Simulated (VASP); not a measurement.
Write the native input for VASP 6.6.1 that does the following.

* Task: single point
* Functional: r2SCAN
* Potentials or basis: VASP PAW PBE potentials, release 64 (Sr_sv)
* Cutoff: 520 eV
* k mesh: 6 × 6 × 2
* Occupations: gaussian, width 0.1 eV
* Spin: no spin polarisation
* Dipole correction: no
* Further INCAR settings: ALGO = Normal; EDIFF = 1e-07; NBANDS = 28

The system is Sr.

```
CELL_PARAMETERS angstrom
3.31303 0.00000 0.00000
-1.65652 2.86917 0.00000
0.00000 0.00000 10.82444
ATOMIC_POSITIONS crystal
Sr 0.00000 0.00000 0.00000
Sr 0.33333 0.66667 0.25000
Sr 0.00000 0.00000 0.50000
Sr 0.66667 0.33333 0.75000
```

This isn't the form of Sr at room conditions, which is fcc.

One way to write it, as run:

POSCAR

```
Sr
1.0
    3.3130313871      0.0000000000      0.0000000000
   -1.6565156936      2.8691693448      0.0000000000
    0.0000000000      0.0000000000     10.8244433130
Sr
4
Direct
    0.0000000000      0.0000000000      0.0000000000
    0.3333333333      0.6666666667      0.2500000000
    0.0000000000      0.0000000000      0.5000000000
    0.6666666667      0.3333333333      0.7500000000
```

INCAR.step1

```
ALGO     = Normal         # electronic algorithm
EDIFF    = 1E-4           # SCF threshold, eV
ENCUT    = 520            # plane-wave cutoff, eV
GGA      = PE             # functional
ISMEAR   = 0              # smearing method
LASPH    = T              # aspherical terms in the spheres
LCHARG   = F              # write CHGCAR
LREAL    = F              # projectors in reciprocal space
LWAVE    = T              # write WAVECAR
NBANDS   = 28             # bands
NELM     = 60             # most SCF steps
PREC     = Accurate       # precision mode
SIGMA    = 0.1            # smearing width, eV
```

INCAR.step2

```
ALGO     = Normal         # electronic algorithm
EDIFF    = 1E-7           # SCF threshold, eV
ENCUT    = 520            # plane-wave cutoff, eV
ISIF     = 2              # what is computed and relaxed
ISMEAR   = 0              # smearing method
ISTART   = 1            
LASPH    = T              # aspherical terms in the spheres
LCHARG   = T              # write CHGCAR
LELF     = T              # ELF
LMIXTAU  = T            
LREAL    = F              # projectors in reciprocal space
LVHAR    = T            
LWAVE    = F              # write WAVECAR
METAGGA  = R2SCAN         # meta-GGA
NBANDS   = 28             # bands
NELM     = 60             # most SCF steps
PREC     = Accurate       # precision mode
SIGMA    = 0.1            # smearing width, eV
```

KPOINTS

```
k-points
0
Gamma
  6 6 2
```

Potentials or basis: VASP PAW PBE potentials, release 64 (Sr_sv).

Command:

```console
$ cat potpaw_PBE.64/Sr_sv/POTCAR > POTCAR
$ cp INCAR.step1 INCAR
$ mpirun -np 1 vasp_std > vasp.out
$ cp INCAR.step2 INCAR
$ mpirun -np 1 vasp_std > vasp.out
```

Results of the run:

| Property | Result |
| --- | --- |
| Pressure | 27.0 GPa |
| Band gap on the k mesh | zero (bands 20 and 21 overlap by 0.79 eV) |

Caveat: the k points lie up to 0.36 Å⁻¹ apart, too coarse for converged energies and pressures of a metal; the PAW data sets were made with another functional, which shifts forces and pressure a little.

Run time: 9.8 min on 1 thread of AMD EPYC 7571, with other jobs on the host, peak memory 0.23 GiB.
